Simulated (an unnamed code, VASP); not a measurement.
This is a calculation of Bi2Se3 for the unnamed code.

The input input.yaml:

```yaml
crystal:
  lattice:
    - [2.0715, 1.1959810826, 9.5453333333]
    - [-2.0715, 1.1959810826, 9.5453333333]
    - [0.0, -2.3919621653, 9.5453333333]
  atoms:
    - { symbol: Bi, position: [0.597917, 0.59798, 0.599069] }
    - { symbol: Bi, position: [0.402216, 0.396957, 0.399722] }
    - { symbol: Se, position: [0.798371, 0.793197, 0.77654] }
    - { symbol: Se, position: [0.214488, 0.208334, 0.21334] }
    - { symbol: Se, position: [-0.001293, 0.004631, -0.001077] }
kpoints:
  mp_grid: { grid: [8, 8, 8] }
scf:
  occupations: { method: fermi_dirac, width: 0.05 }
hamiltonian:
  xc: pbesol
  pseudopotentials: { kind: all_electron, lapw: { basis_error: 0.001 } }
output:
  forces: true
  stress: true
  eigenvalues: true
  populations: true
```

Potentials or basis: all-electron LAPW, scalar-relativistic.

Command:

```sh
$ dft run input.yaml --threads 4 --pin off --max-ram 12288MiB --backend cpu --events-out ev --progress --plain --runs-dir out
```

Problem. Set up the same calculation for VASP 6.6.1. Potentials there: VASP PAW PBE potentials, release 64 (Bi_d, Se).

Solution. As run (the cutoff follows the program's own potentials):

The input INCAR:

```
ALGO     = Normal         # electronic algorithm
EDIFF    = 1E-6           # SCF threshold, eV
ENCUT    = 520            # plane-wave cutoff, eV
GGA      = PS             # functional
ISIF     = 2              # what is computed and relaxed
ISMEAR   = -1             # smearing method
LASPH    = T              # aspherical terms in the spheres
LCHARG   = F              # write CHGCAR
LREAL    = F              # projectors in reciprocal space
LWAVE    = F              # write WAVECAR
NBANDS   = 32             # bands
NELM     = 80             # most SCF steps
PREC     = Accurate       # precision mode
SIGMA    = 0.05           # smearing width, eV
```

KPOINTS

```
k-points
0
Gamma
  8 8 8
```

Contents of POSCAR:

```
Bi2Se3
1.0
    2.0715000000      1.1959810826      9.5453333333
   -2.0715000000      1.1959810826      9.5453333333
    0.0000000000     -2.3919621653      9.5453333333
Bi Se
2 3
Direct
    0.5979170000      0.5979800000      0.5990690000
    0.4022160000      0.3969570000      0.3997220000
    0.7983710000      0.7931970000      0.7765400000
    0.2144880000      0.2083340000      0.2133400000
   -0.0012930000      0.0046310000     -0.0010770000
```

Potentials or basis: VASP PAW PBE potentials, release 64 (Bi_d, Se).

Command:

```sh
$ cat potpaw_PBE.64/Bi_d/POTCAR potpaw_PBE.64/Se/POTCAR > POTCAR
$ mpirun -np 1 vasp_std > vasp.out
```

Both were run:

|  | VASP | unnamed code | unnamed code less VASP |
| --- | --- | --- | --- |
| gap on the k mesh at the Fermi level (eV) | 0.27 | 0.27 | 0.000 |
| least direct gap on the mesh (eV) | 0.27 | 0.27 | 0.000 |
| pressure (GPa) | -0.4 | -0.4 | -0.03 |
| traceless stress, the component that is largest in VASP (GPa) | -0.40 | -0.39 | +0.002 |
| rms of the force components (eV/Å) | 0.172 | 0.170 | -0.0014 |

VASP's potentials were made for PBE, not for PBEsol. Atom by atom the forces differ by 0.007 eV/Å (rms over components). The unnamed code ran all-electron here, and VASP with PAW potentials.

Spin-orbit coupling is off throughout.

How long it took:

- unnamed code: 186 s of wall time on 4 threads of an Intel Xeon 6975P-C (Granite Rapids), started by `dft run input.yaml --threads 4 --pin off --max-ram 12288MiB --backend cpu --events-out ev --progress --plain --runs-dir out`.

Each run was timed once on a shared host, so it is rough. A time includes anything else that the run computed. The unnamed code was a development build.
